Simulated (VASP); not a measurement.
# NaTa3O2 in VASP: a series of runs

The runs below take NaTa3O2 through single point, with PBE.

Everything below comes from runs of VASP 6.6.1. Logs are shortened: lines on timing, memory, paths and dates and some standing lists are left out, and cuts for length are marked.

### Step 1. The cell of the first run

The structure is tetragonal, space group P4/mmm (No. 123). The conventional cell has a = 3.050 Å, b = 3.050 Å, c = 9.852 Å, α = 90.00°, β = 90.00°, γ = 90.00°. Na (site symmetry 4/mmm) has 2 O at 2.59 Å and 4 Na at 3.05 Å within 3.4 Å. Within 3.1 Å of Ta (site symmetry 4/mmm) lie 2 O at 2.34 Å and 12 Ta at 2.95 to 3.05 Å. Within 3.1 Å of Ta (site symmetry 4mm) lie 4 O at 2.18 Å and 8 Ta at 2.95 to 3.05 Å. Within 2.9 Å of O (site symmetry 4mm) lie 5 Ta at 2.18 to 2.34 Å and 1 Na at 2.59 Å.

### Step 2. Single point, PBE

File INCAR:

```
PREC = Accurate
ENCUT = 600
EDIFF = 1E-6
ISMEAR = 0
SIGMA = 0.2
LREAL = False
LASPH = True
NELM = 120
ALGO = Normal
ISIF = 2
LWAVE = False
LCHARG = True
GGA = PE
LELF = True
LVHAR = True
NBANDS = 35
GGA_COMPAT = False
```

File KPOINTS:

```
Automatic mesh
0
Gamma
  5 5 2
```

File POSCAR:

```
NaTa3O2
1.0
    3.0501757011      0.0000000000      0.0000000000
    0.0000000000      3.0501757011      0.0000000000
    0.0000000000      0.0000000000      9.8523483770
Na Ta O
1 3 2
Direct
    0.0000000000      0.0000000000      0.5000000000
    0.0000000000      0.0000000000      0.0000000000
    0.5000000000      0.5000000000      0.7957567803
    0.5000000000      0.5000000000      0.2042432197
    0.0000000000      0.0000000000      0.7625567120
    0.0000000000      0.0000000000      0.2374432880
```

Potentials or basis: VASP PAW PBE potentials, release 64 (Na_pv, Ta_pv, O).

On the command line:

```bash
$ cat potpaw_PBE.64/Na_pv/POTCAR potpaw_PBE.64/Ta_pv/POTCAR potpaw_PBE.64/O/POTCAR > POTCAR
$ mpirun -np 1 vasp_std > vasp.out
```

OUTCAR:

```text
PREC = Accurate
   ENCUT = 600
   EDIFF = 1E-6
   ISMEAR = 0
   LREAL = False
   LASPH = True
   NELM = 120
   ISIF = 2
   GGA = PE

 ion  position               nearest neighbor table
   1  0.000  0.000  0.500-
   2  0.000  0.000  0.000-   5 2.34   6 2.34   3 2.95   4 2.95   3 2.95   4 2.95   3 2.95   4 2.95
                             3 2.95   4 2.95
   3  0.500  0.500  0.796-   5 2.18   5 2.18   5 2.18   5 2.18   2 2.95   2 2.95   2 2.95   2 2.95

   4  0.500  0.500  0.204-   6 2.18   6 2.18   6 2.18   6 2.18   2 2.95   2 2.95   2 2.95   2 2.95

   5  0.000  0.000  0.763-   3 2.18   3 2.18   3 2.18   3 2.18   2 2.34
   6  0.000  0.000  0.237-   4 2.18   4 2.18   4 2.18   4 2.18   2 2.34

  LATTYP: Found a simple tetragonal cell.
 ALAT       =     3.0501757011
 C/A-ratio  =     3.2300920807

  Lattice vectors:

 A1 = (   3.0501757011,   0.0000000000,   0.0000000000)
 A2 = (   0.0000000000,   3.0501757011,   0.0000000000)
 A3 = (   0.0000000000,   0.0000000000,   9.8523483770)

Analysis of symmetry for initial positions (statically):
=====================================================================
 Subroutine PRICEL returns:
 Original cell was already a primitive cell.

 Routine SETGRP: Setting up the symmetry group for a
 simple tetragonal supercell.

 Subroutine GETGRP returns: Found 16 space group operations
 (whereof 16 operations were pure point group operations)
 out of a pool of 16 trial point group operations.

The static configuration has the point symmetry D_4h.

Analysis of symmetry for dynamics (positions and initial velocities):
=====================================================================
 Subroutine PRICEL returns:
 Original cell was already a primitive cell.

 Routine SETGRP: Setting up the symmetry group for a
 simple tetragonal supercell.

 Subroutine GETGRP returns: Found 16 space group operations
 (whereof 16 operations were pure point group operations)
 out of a pool of 16 trial point group operations.

The dynamic configuration has the point symmetry D_4h.

 Subroutine INISYM returns: Found 16 space group operations
 (whereof 16 operations are pure point group operations),
 and found     1 'primitive' translations

----------------------------------------------------------------------------------------

[... 86 lines left out ...]
   NELM   =    120;   NELMIN=  2; NELMDL= -5     # of ELM steps
   EDIFF  = 0.1E-05   stopping-criterion for ELM
   LREAL  =      F    real-space projection
   EDIFFG = 0.1E-04   stopping-criterion for IOM
   NSW    =      0    number of steps for IOM
   IBRION =     -1    ionic relax: 0-MD 1-quasi-New 2-CG
   NFREE  =      0    steps in history (QN), initial steepest desc. (CG)
   ISIF   =      2    stress and relaxation
   ISYM   =      2    0-nonsym 1-usesym 2-fastsym
   POTIM  = 0.5000    time-step for ionic-motion
   TEBEG  =    0.0;   TEEND  =   0.0 temperature during run
   PSTRESS=    0.0 pullay stress
   NELECT =      52.0000    total number of electrons
   NUPDOWN=      -1.0000    fix difference up-down
   EMIN   =  10.00;   EMAX   =-10.00  energy-range for DOS
   EFERMI =   0.00;   METHOD = LEGACY
   ISMEAR =     0;   SIGMA  =   0.20  broadening in eV -4-tet -1-fermi 0-gaus
   EFERMI_NEDOS =   21; number of points for ismear=-14 and -15
   IALGO  =     38    algorithm
   IMIX   =      4    mixing-type and parameters
     AMIX     =   0.40;   BMIX     =  1.00
     AMIX_MAG =   1.60;   BMIX_MAG =  1.00
  volume/ion in A,a.u.               =      15.28       103.09
  Fermi-wavevector in a.u.,A,eV,Ry     =   1.355229  2.561012 24.989093  1.836646
  Thomas-Fermi vector in A             =   2.482334
   LORBIT       =      0    0 simple, 1 ext, 2 COOP (PROOUT), +10 PAW based schemes
   GGA     = PE    functional components
   LHFCALC =     F    Hartree Fock is set to
   AEXX    =    0.0000 exact exchange contribution
   IVDW    =     0    specifies the selected vdW correction
   LEPSILON=     F    determine dielectric tensor
   LRPA    =     F    only Hartree local field effects (RPA)
 non-spin polarized calculation
 Gauss-broadening in eV      SIGMA  =   0.20
  energy-cutoff  :      600.00
  volume of cell :       91.66
 maximum number of plane-waves:      3086
   NGX = 13   NGY = 13   NGZ = 39

 number of electron      52.0000002 magnetization

 Free energy of the ion-electron system (eV)
  ---------------------------------------------------
  ext. energy  EPLUGINS =         0.00000000
  ---------------------------------------------------
  free energy    TOTEN  =       -52.32867655 eV

  energy without entropy =      -52.22697909  energy(sigma->0) =      -52.27782782

 E-fermi :   5.5695     XC(G=0): -11.2228

 val. band max:        5.5287207986   @ k =   0.0000   0.0000   0.5000
 cond. band min:       5.5723918103   @ k =   0.2000   0.0000   0.5000
 fundamental gap:      0.0436710117
 Fermi energy:         5.5694618139

 k-point     1 :       0.0000    0.0000    0.0000
  band No.  band energies     occupation
      1     -29.9199      2.00000
      2     -29.9199      2.00000
      3     -29.9030      2.00000
      4     -29.9030      2.00000
      5     -29.8750      2.00000
      6     -29.7374      2.00000
[... 445 lines left out ...]
     34       9.5410      0.00000
     35       9.6891      0.00000

------------------------ aborting loop because EDIFF is reached ----------------------------------------

  FORCE on cell =-STRESS in cart. coord.  units (eV):
  Direction    XX          YY          ZZ          XY          YZ          ZX
  --------------------------------------------------------------------------------------
  -------------------------------------------------------------------------------------
  Total        0.0775416      0.0775416      0.0800133      0.0000000      0.0000000      0.0000000
  in kB        1.3553635      1.3553635      1.3985665      0.0000000      0.0000000      0.0000000
  external PRESSURE =       1.3697645 kB  Pullay stress =       0.0000000 kB

 VOLUME and BASIS-vectors are now :
 -----------------------------------------------------------------------------
  energy-cutoff  :      600.00
  volume of cell :       91.66
      direct lattice vectors                 reciprocal lattice vectors
     3.050175701  0.000000000  0.000000000     0.327849966  0.000000000  0.000000000
     0.000000000  3.050175701  0.000000000     0.000000000  0.327849966  0.000000000
     0.000000000  0.000000000  9.852348377     0.000000000  0.000000000  0.101498644

 POSITION                                       TOTAL-FORCE (eV/Angst)
 -----------------------------------------------------------------------------------
      0.00000      0.00000      4.92617        -0.000000      0.000000      0.000000
      0.00000      0.00000      0.00000        -0.000000      0.000000      0.000000
      1.52509      1.52509      7.84007        -0.000000     -0.000000      0.002569
      1.52509      1.52509      2.01228         0.000000     -0.000000     -0.002569
      0.00000      0.00000      7.51297        -0.000000      0.000000     -0.021973
      0.00000      0.00000      2.33937         0.000000      0.000000      0.021973
 -----------------------------------------------------------------------------------
    total drift:                                0.000000     -0.000000      0.000000

  FREE ENERGIE OF THE ION-ELECTRON SYSTEM (eV)
  ---------------------------------------------------
  free  energy   TOTEN  =       -52.3286765536 eV

  energy  without entropy=      -52.2269790949  energy(sigma->0) =      -52.27782782
```

stdout:

```text
POSCAR found type information on POSCAR NaTaO
 POSCAR found :  3 types and       6 ions
 scaLAPACK will be used
 LDA part: xc-table for (Slater+PW92), standard interpolation
 POSCAR, INCAR and KPOINTS ok, starting setup
 FFT: planning ... GRIDC
 FFT: planning ... GRID_SOFT
 FFT: planning ... GRID
 WAVECAR not read
 entering main loop
```

It took 81 s on 1 thread of Intel Xeon 8259CL, shared host; peak memory 0.22 GiB.

Results:

- Free energy: -52.3287 eV
- Pressure: 0.1 GPa
- Largest force: 0.022 eV/Å
- Band gap on the k mesh: zero (bands 26 and 27 overlap by 0.83 eV)

Forces in eV/Å, atoms in the order of the input:
```
Na   0.000  0.000  0.000
Ta   0.000  0.000  0.000
Ta   0.000  0.000  0.003
Ta   0.000  0.000 -0.003
O    0.000  0.000 -0.022
O    0.000  0.000  0.022
```

Levels at points of the mesh, in eV from the Fermi level:
| k point | band 23 | band 24 | band 25 | band 26 | band 27 | band 28 | band 29 | band 30 |
| --- | --- | --- | --- | --- | --- | --- | --- | --- |
| (0.00, 0.00, 0.00) | -3.62 | -2.24 | -1.39 | -0.81 | -0.26 | -0.26 | 1.30 | 1.30 |
| (0.00, 0.00, 0.50) | -3.62 | -2.74 | -0.81 | -0.26 | -0.26 | -0.04 | 0.88 | 1.31 |

Caveat: the k points lie up to 0.41 Å⁻¹ apart, too coarse for converged energies and pressures of a metal; spin-orbit coupling is left out, which moves the levels of the heavy elements.

### Step 3. Single point, PBE

This run uses another cell than the first one, of 13.97 Å³/atom.

File INCAR:

```
PREC     = Accurate       # precision mode
ENCUT    = 600            # plane-wave cutoff, eV
EDIFF    = 1E-6           # SCF threshold, eV
ISMEAR   = 0              # smearing method
SIGMA    = 0.2            # smearing width, eV
LREAL    = False          # projectors in reciprocal space
LASPH    = True           # aspherical terms in the spheres
NELM     = 120            # most SCF steps
ALGO     = Normal         # electronic algorithm
ISIF     = 2              # what is computed and relaxed
LWAVE    = False          # write WAVECAR
LCHARG   = False          # write CHGCAR
GGA      = PE             # functional
NBANDS   = 35             # bands
GGA_COMPAT= False
```

File KPOINTS:

```
Automatic mesh
0
Gamma
  4 4 3
```

File POSCAR:

```
NaTa3O2
1.0
    3.0578313986     -3.0577128579      0.0000000000
    3.0578313986      3.0577128579      0.0000000000
    0.0000000000      0.0000000000      4.4828430227
Na Ta O
1 3 2
Direct
    0.5000000000      0.5000000000      0.5000000000
    0.0000000000      0.5000000000      0.0000000000
    0.5000000000      0.0000000000      0.0000000000
    0.0000000000      0.0000000000      0.5000000000
    0.0000000000      0.0000000000      0.0000000000
    0.5000000000      0.5000000000      0.0000000000
```

Potentials or basis: VASP PAW PBE potentials, release 64 (Na_pv, Ta_pv, O).

On the command line:

```bash
$ cat potpaw_PBE.64/Na_pv/POTCAR potpaw_PBE.64/Ta_pv/POTCAR potpaw_PBE.64/O/POTCAR > POTCAR
$ mpirun -np 1 vasp_std > vasp.out
```

Run time: 86 s. Hardware: 1 thread of Intel Xeon 8259CL, shared host; peak memory 0.22 GiB.

Results (log left out):

| Quantity | Value |
| --- | --- |
| Free energy | -50.4163 eV |
| Pressure | 0.4 GPa |
| Band gap on the k mesh | zero (bands 26 and 27 overlap by 1.00 eV) |

Stress tensor (GPa, compression positive):
```
0.47 0.00 0.00
0.00 0.47 0.00
0.00 0.00 0.14
```

Levels at points of the mesh, in eV from the Fermi level:
| k point | band 23 | band 24 | band 25 | band 26 | band 27 | band 28 |
| --- | --- | --- | --- | --- | --- | --- |
| (0.00, 0.00, 0.00) | -3.18 | -3.18 | -2.63 | 0.80 | 0.80 | 1.40 |
| (0.50, 0.00, 0.00) | -2.61 | -0.73 | -0.54 | -0.32 | 0.12 | 0.75 |
| (0.50, 0.50, 0.00) | -1.05 | -0.71 | -0.71 | -0.25 | 0.49 | 1.13 |

Caveat: the k points lie up to 0.47 Å⁻¹ apart, too coarse for converged energies and pressures of a metal; spin-orbit coupling is left out, which moves the levels of the heavy elements.

The gap in the log of VASP goes by the Fermi energy; the results here count the filled bands.